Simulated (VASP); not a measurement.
# WSe2 in VASP: further runs, part 2 of 2

VASP 6.6.1. The steps go on from the part before.

## 4. Single point, PBE+D3(BJ)

This run uses another cell than the first one.

Input file INCAR:

```
SYSTEM = WSe2
ALGO = Normal
DIPOL = 0.5 0.5 0.500
EDIFF = 1E-6
ENCUT = 400
GGA = PE
GGA_COMPAT = .False.
IDIPOL = 3
ISIF = 2
ISMEAR = 0
IVDW = 12
LASPH = .True.
LCHARG = .True.
LDIPOL = .True.
LELF = .True.
LREAL = .False.
LVACPOTAV = .True.
LVHAR = .True.
LWAVE = .False.
NBANDS = 20
NELM = 120
NELMDL = -8
PREC = Accurate
SIGMA = 0.02
```

Input file KPOINTS:

```
k-points
0
Gamma
  9 9 1
  0 0 0
```

Input file POSCAR:

```
WSe2
1.0
    3.4170000000      0.0000000000      0.0000000000
   -1.7085000000      2.9592088047      0.0000000000
    0.0000000000      0.0000000000     32.0000000000
W Se
1 2
Direct
    0.0000000000      0.0000000000      0.5000000000
    0.3333333333      0.6666666667      0.5535468750
    0.3333333333      0.6666666667      0.4464531250
```

Potentials or basis: VASP PAW PBE potentials, release 64 (W_sv, Se).

The run is started by

```sh
$ cat potpaw_PBE.64/W_sv/POTCAR potpaw_PBE.64/Se/POTCAR > POTCAR
$ mpirun -np 1 vasp_std > vasp.out
```

OUTCAR:

```text
SYSTEM = WSe2
   EDIFF = 1E-6
   ENCUT = 400
   GGA = PE
   ISIF = 2
   ISMEAR = 0
   IVDW = 12
   LASPH = .True.
   LREAL = .False.
   NELM = 120
   NELMDL = -8
   PREC = Accurate
 IVDW          = 12

 ion  position               nearest neighbor table
   1  0.000  0.000  0.500-   2 2.61   3 2.61   2 2.61   3 2.61   2 2.61   3 2.61
   2  0.333  0.667  0.554-   1 2.61   1 2.61   1 2.61
   3  0.333  0.667  0.446-   1 2.61   1 2.61   1 2.61

  LATTYP: Found a hexagonal cell.
 ALAT       =     3.4170000000
 C/A-ratio  =     9.3649400059

[... 462 lines left out ...]

  FORCE on cell =-STRESS in cart. coord.  units (eV):
  Direction    XX          YY          ZZ          XY          YZ          ZX
  --------------------------------------------------------------------------------------
  -------------------------------------------------------------------------------------
  Total      -4.43713    -4.43713    -3.87897     0.00000    -0.00000     0.00000
  in kB     -21.97059   -21.97059   -19.20689     0.00000    -0.00000     0.00000
  external pressure =      -21.05 kB  Pullay stress =        0.00 kB

 VOLUME and BASIS-vectors are now :
 -----------------------------------------------------------------------------
  energy-cutoff  :      400.00
  volume of cell :      323.57
      direct lattice vectors                 reciprocal lattice vectors
     3.417000000  0.000000000  0.000000000     0.292654375  0.168964082  0.000000000
    -1.708500000  2.959208805  0.000000000     0.000000000  0.337928165  0.000000000
     0.000000000  0.000000000 32.000000000     0.000000000  0.000000000  0.031250000

 POSITION                                       TOTAL-FORCE (eV/Angst)
 -----------------------------------------------------------------------------------
      0.00000      0.00000     16.00000        -0.000000      0.000000      0.000000
     -0.00000      1.97281     17.71350         0.000000      0.000000     -1.125102
     -0.00000      1.97281     14.28650         0.000000      0.000000      1.125102
 -----------------------------------------------------------------------------------
    total drift:                                0.000000     -0.000000     -0.000000

  FREE ENERGIE OF THE ION-ELECTRON SYSTEM (eV)
  ---------------------------------------------------
  free  energy   TOTEN  =       -22.4138283949 eV

  energy  without entropy=      -22.4138283949  energy(sigma->0) =      -22.41382839

 vacuum level on the upper side and lower side of the slab         2.089         2.089
```

OSZICAR:

```text
N       E                     dE             d eps       ncg     rms          rms(c)
DAV:   1     0.149953035410E+03    0.14995E+03   -0.11311E+04   592   0.778E+02
DAV:   2    -0.610923380637E+01   -0.15606E+03   -0.15135E+03   644   0.190E+02
DAV:   3    -0.224398549811E+02   -0.16331E+02   -0.16249E+02   672   0.593E+01
[... 17 lines left out ...]
DAV:  21    -0.214872514914E+02   -0.14242E-04   -0.30205E-07   484   0.198E-03    0.908E-04
DAV:  22    -0.214872612615E+02   -0.97701E-05   -0.34276E-07   448   0.166E-03    0.546E-04
DAV:  23    -0.214872636111E+02   -0.23496E-05   -0.56915E-08   452   0.643E-04    0.202E-04
DAV:  24    -0.214872647076E+02   -0.10966E-05   -0.23252E-08   368   0.363E-04    0.545E-05
DAV:  25    -0.214872650488E+02   -0.34114E-06   -0.28667E-09   344   0.156E-04
   1 F= -.22413828E+02 E0= -.22413828E+02  d E =-.213486E-63
```

stdout:

```text
POSCAR found type information on POSCAR W Se
 POSCAR found :  2 types and       3 ions
 scaLAPACK will be used
 LDA part: xc-table for (Slater+PW92), standard interpolation
 POSCAR, INCAR and KPOINTS ok, starting setup
 FFT: planning ... GRIDC
 FFT: planning ... GRID_SOFT
 FFT: planning ... GRID
 WAVECAR not read
 entering main loop
 -----------------------------------------------------------------------------
|                                                                             |
|           W    W    AA    RRRRR   N    N  II  N    N   GGGG   !!!           |
|           W    W   A  A   R    R  NN   N  II  NN   N  G    G  !!!           |
|           W    W  A    A  R    R  N N  N  II  N N  N  G       !!!           |
|           W WW W  AAAAAA  RRRRR   N  N N  II  N  N N  G  GGG   !            |
|           WW  WW  A    A  R   R   N   NN  II  N   NN  G    G                |
|           W    W  A    A  R    R  N    N  II  N    N   GGGG   !!!           |
|                                                                             |
|     Did not find any points to average over, which means that no vacuum     |
|     field-free region was found. Please increase the size of  your cell     |
|     in the dimension of the dipole correction to obtain accurate            |
|     workfunction values.                                                    |
|                                                                             |
 -----------------------------------------------------------------------------
```

It took 1.8 min on 1 thread of Intel Xeon (Emerald Rapids), shared host; peak memory 0.36 GiB.

What came out:

- Free energy: -22.4138 eV
- Largest force: 1.125 eV/Å
- Band gap on the k mesh: 1.34 eV
- Dispersion energy per atom: -0.309 eV

Forces on the atoms (eV/Å):
```
W    0.000  0.000  0.000
Se   0.000  0.000 -1.125
Se   0.000  0.000  1.125
```

Levels at points of the mesh, in eV from the valence-band top:
```
           k point  band 9  band 10  band 11  band 12  band 13  band 14  band 15  band 16  band 17  band 18
(0.00, 0.00, 0.00)   -2.21    -2.00    -1.23    -1.23    -0.23     2.59     2.59     2.70     2.70     3.90
```

Caveat: spin-orbit coupling is left out, which moves the levels of the heavy elements.

## 5. Single point, PBE+D3(BJ)

This run uses another cell than the first one.

Input file INCAR:

```
  PREC = Accurate
  ENCUT = 400
  EDIFF = 1E-6
  ISMEAR = 0
  SIGMA = 0.02
  LREAL = F
  LASPH = T
  NELM = 120
  ALGO = Normal
  ISIF = 2
  LWAVE = F
  LCHARG = T
  LDIPOL = T
  IDIPOL = 3
  DIPOL = 0.5 0.5 0.500
  GGA = PE
  IVDW = 12
  LELF = T
  LVHAR = T
  LVACPOTAV = T
  NBANDS = 20
  GGA_COMPAT = F
  NELMDL = -8
```

Input file KPOINTS:

```
Automatic mesh
0
Gamma
  9 9 1
```

Input file POSCAR:

```
WSe2
1.0
    3.1980000000      0.0000000000      0.0000000000
   -1.5990000000      2.7695492413      0.0000000000
    0.0000000000      0.0000000000     32.0000000000
W Se
1 2
Direct
    0.0000000000      0.0000000000      0.5000000000
    0.3333333333      0.6666666667      0.5553750000
    0.3333333333      0.6666666667      0.4446250000
```

The run is started by

```sh
$ cat potpaw_PBE.64/W_sv/POTCAR potpaw_PBE.64/Se/POTCAR > POTCAR
$ mpirun -np 1 vasp_std > vasp.out
```

Run time: 1.8 min. Hardware: 1 thread of Intel Xeon 8481C, shared host; peak memory 0.35 GiB.

It converged, with:

```yaml
Free_energy: -22.5112 eV
Largest_force: 0.835 eV/Å
Band_gap_on_the_k_mesh: 1.42 eV (least direct gap 2.12 eV)
Dispersion_energy_per_atom: -0.350 eV
```

Forces on the atoms (eV/Å):
```
W    0.000  0.000  0.000
Se   0.000  0.000 -0.835
Se   0.000  0.000  0.835
```

Levels at points of the mesh, in eV from the valence-band top:
| k point | band 9 | band 10 | band 11 | band 12 | band 13 | band 14 | band 15 | band 16 | band 17 | band 18 |
| --- | --- | --- | --- | --- | --- | --- | --- | --- | --- | --- |
| (0.00, 0.00, 0.00) | -1.84 | -1.84 | -0.92 | -0.69 | -0.69 | 3.21 | 3.21 | 3.21 | 3.21 | 4.19 |

Caveat: spin-orbit coupling is left out, which moves the levels of the heavy elements.

## 6. Single point, PBE+D3(BJ)

This run uses another cell than the first one.

Input file INCAR:

```
ALGO = Normal ; DIPOL = 0.5 0.5 0.500
EDIFF = 1E-6 ; ENCUT = 400
GGA = PE ; GGA_COMPAT = False
IDIPOL = 3 ; ISIF = 2
ISMEAR = 0 ; IVDW = 12
LASPH = True ; LCHARG = False
LDIPOL = True ; LREAL = False
LWAVE = False ; NBANDS = 20
NELM = 120 ; NELMDL = -8
PREC = Accurate ; SIGMA = 0.02
```

Input file KPOINTS:

```
k-points
0
Gamma
  9 9 1
```

Input file POSCAR:

```
WSe2
1.0
    3.3730000000      0.0000000000      0.0000000000
   -1.6865000000      2.9211036870      0.0000000000
    0.0000000000      0.0000000000     32.0000000000
W Se
1 2
Direct
    0.0000000000      0.0000000000      0.5000000000
    0.3333333333      0.6666666667      0.5499062500
    0.3333333333      0.6666666667      0.4500937500
```

Potentials or basis: VASP PAW PBE potentials, release 64 (W_sv, Se).

The run is started by

```sh
$ cat potpaw_PBE.64/W_sv/POTCAR potpaw_PBE.64/Se/POTCAR > POTCAR
$ mpirun -np 1 vasp_std > vasp.out
```

OUTCAR:

```text
EDIFF = 1E-6
   ENCUT = 400
   GGA = PE
   ISIF = 2
   ISMEAR = 0
   IVDW = 12
   LASPH = True
   LREAL = False
   NELM = 120
   NELMDL = -8
   PREC = Accurate
 IVDW          = 12

 ion  position               nearest neighbor table
   1  0.000  0.000  0.500-   2 2.52   3 2.52   2 2.52   3 2.52   2 2.52   3 2.52
   2  0.333  0.667  0.550-   1 2.52   1 2.52   1 2.52
   3  0.333  0.667  0.450-   1 2.52   1 2.52   1 2.52

  LATTYP: Found a hexagonal cell.
 ALAT       =     3.3730000000
 C/A-ratio  =     9.4871034687

  Lattice vectors:

 A1 = (   3.3730000000,   0.0000000000,   0.0000000000)
 A2 = (  -1.6865000000,   2.9211036870,   0.0000000000)
 A3 = (   0.0000000000,   0.0000000000,  32.0000000000)

Analysis of symmetry for initial positions (statically):
=====================================================================
 Subroutine PRICEL returns:
 Original cell was already a primitive cell.

 Routine SETGRP: Setting up the symmetry group for a
 hexagonal supercell.

 Subroutine GETGRP returns: Found 12 space group operations
 (whereof 12 operations were pure point group operations)
 out of a pool of 24 trial point group operations.

The static configuration has the point symmetry D_3h.

Analysis of symmetry for dynamics (positions and initial velocities):
=====================================================================
 Subroutine PRICEL returns:
 Original cell was already a primitive cell.

 Routine SETGRP: Setting up the symmetry group for a
 hexagonal supercell.

 Subroutine GETGRP returns: Found 12 space group operations
 (whereof 12 operations were pure point group operations)
 out of a pool of 24 trial point group operations.

The dynamic configuration has the point symmetry D_3h.

 Subroutine INISYM returns: Found 12 space group operations
 (whereof 12 operations are pure point group operations),
 and found     1 'primitive' translations

[... 107 lines left out ...]
   LORBIT       =      0    0 simple, 1 ext, 2 COOP (PROOUT), +10 PAW based schemes
   GGA     = PE    functional components
   LHFCALC =     F    Hartree Fock is set to
   AEXX    =    0.0000 exact exchange contribution
   IVDW    =    12    specifies the selected vdW correction
   LEPSILON=     F    determine dielectric tensor
   LRPA    =     F    only Hartree local field effects (RPA)
 non-spin polarized calculation
 Gauss-broadening in eV      SIGMA  =   0.02
  energy-cutoff  :      400.00
  volume of cell :      315.29
 maximum number of plane-waves:      5865
 NGX is ok and might be reduce to    24
   NGX = 11   NGY = 11   NGZ =105

 dipolmoment           0.000000      0.000000      0.000000 electrons x Angstroem

 number of electron      26.0000001 magnetization

 dipolmoment           0.000000      0.000000     -0.000000 electrons x Angstroem

 Free energy of the ion-electron system (eV)
  ---------------------------------------------------
  ext. energy  EPLUGINS =         0.00000000
  ---------------------------------------------------
  free energy    TOTEN  =       -21.52929487 eV

  energy without entropy =      -21.52929487  energy(sigma->0) =      -21.52929487

 E-fermi :  -2.8885     XC(G=0):  -2.4506

 val. band max:       -3.0347943996   @ k =   0.0000   0.0000   0.0000
 cond. band min:      -1.9067078464   @ k =   0.3333   0.3333   0.0000
 fundamental gap:      1.1280865532
 Fermi energy:        -2.8885475932

 k-point     1 :       0.0000    0.0000    0.0000
  band No.  band energies     occupation
      1     -77.1423      2.00000
      2     -41.3470      2.00000
      3     -41.3129      2.00000
      4     -41.3129      2.00000
      5     -17.8446      2.00000
      6     -16.3618      2.00000
[... 265 lines left out ...]
     19       3.1926      0.00000
     20       5.6455      0.00000

------------------------ aborting loop because EDIFF is reached ----------------------------------------

 vacuum level on the upper side and lower side of the slab       (xc-potential included)        -0.006        -0.006

 Edisp (eV)   -0.97646

 E8    (eV) :    -0.4644

  FORCE on cell =-STRESS in cart. coord.  units (eV):
  Direction    XX          YY          ZZ          XY          YZ          ZX
  --------------------------------------------------------------------------------------
  -------------------------------------------------------------------------------------
  Total      -0.85403    -0.85403     3.42878     0.00000    -0.00000     0.00000
  in kB      -4.33978    -4.33978    17.42356     0.00000    -0.00000     0.00000
  external pressure =        2.91 kB  Pullay stress =        0.00 kB

 VOLUME and BASIS-vectors are now :
 -----------------------------------------------------------------------------
  energy-cutoff  :      400.00
  volume of cell :      315.29
      direct lattice vectors                 reciprocal lattice vectors
     3.373000000  0.000000000  0.000000000     0.296471983  0.171168179  0.000000000
    -1.686500000  2.921103687  0.000000000     0.000000000  0.342336359  0.000000000
     0.000000000  0.000000000 32.000000000     0.000000000  0.000000000  0.031250000

 POSITION                                       TOTAL-FORCE (eV/Angst)
 -----------------------------------------------------------------------------------
      0.00000      0.00000     16.00000        -0.000000     -0.000000      0.000000
     -0.00000      1.94740     17.59700         0.000000     -0.000000      1.081498
     -0.00000      1.94740     14.40300         0.000000      0.000000     -1.081498
 -----------------------------------------------------------------------------------
    total drift:                                0.000000     -0.000000     -0.000000

  FREE ENERGIE OF THE ION-ELECTRON SYSTEM (eV)
  ---------------------------------------------------
  free  energy   TOTEN  =       -22.5057542373 eV

  energy  without entropy=      -22.5057542373  energy(sigma->0) =      -22.50575424

 vacuum level on the upper side and lower side of the slab         2.151         2.151
```

stdout:

```text
POSCAR found type information on POSCAR W Se
 POSCAR found :  2 types and       3 ions
 scaLAPACK will be used
 LDA part: xc-table for (Slater+PW92), standard interpolation
 POSCAR, INCAR and KPOINTS ok, starting setup
 FFT: planning ... GRIDC
 FFT: planning ... GRID_SOFT
 FFT: planning ... GRID
 WAVECAR not read
 entering main loop
```

It took 87 s on 1 thread of Intel Xeon 8481C, shared host; peak memory 0.36 GiB.

What came out:

```yaml
Free_energy: -22.5058 eV
Largest_force: 1.081 eV/Å
Band_gap_on_the_k_mesh: 1.13 eV (least direct gap 1.25 eV)
Dispersion_energy_per_atom: -0.325 eV
```

Forces on the atoms (eV/Å):
```
W    0.000  0.000  0.000
Se   0.000  0.000  1.081
Se   0.000  0.000 -1.081
```

Caveat: spin-orbit coupling is left out, which moves the levels of the heavy elements.

## 7. Overview

| cell | gap on the mesh (eV) | largest force (eV/Å) |
| --- | --- | --- |
| a = 3.330, b = 3.330, c = 32.000 Å, angles 90.0, 90.0, 120.0°, 3 atoms, atomic positions A | 1.53 | 0.23 |
| a = 3.242, b = 3.242, c = 32.000 Å, angles 90.0, 90.0, 120.0°, 3 atoms, atomic positions B | 1.52 | 0.64 |
| a = 3.417, b = 3.417, c = 32.000 Å, angles 90.0, 90.0, 120.0°, 3 atoms, atomic positions C | 1.34 | 1.13 |
| a = 3.198, b = 3.198, c = 32.000 Å, angles 90.0, 90.0, 120.0°, 3 atoms, atomic positions D | 1.42 | 0.83 |
| a = 3.373, b = 3.373, c = 32.000 Å, angles 90.0, 90.0, 120.0°, 3 atoms, atomic positions E | 1.13 | 1.08 |

Alike in all rows: task single point; level PBE+D3(BJ); potentials or basis VASP PAW PBE potentials, release 64 (W_sv, Se); no spin polarisation; k mesh 9 × 9 × 1; cutoff (eV) 400; smearing gaussian 0.02 eV.

Caveats: spin-orbit coupling is left out, which moves the levels of the heavy elements.

Absolute energies hang on the potentials; compare differences alone.
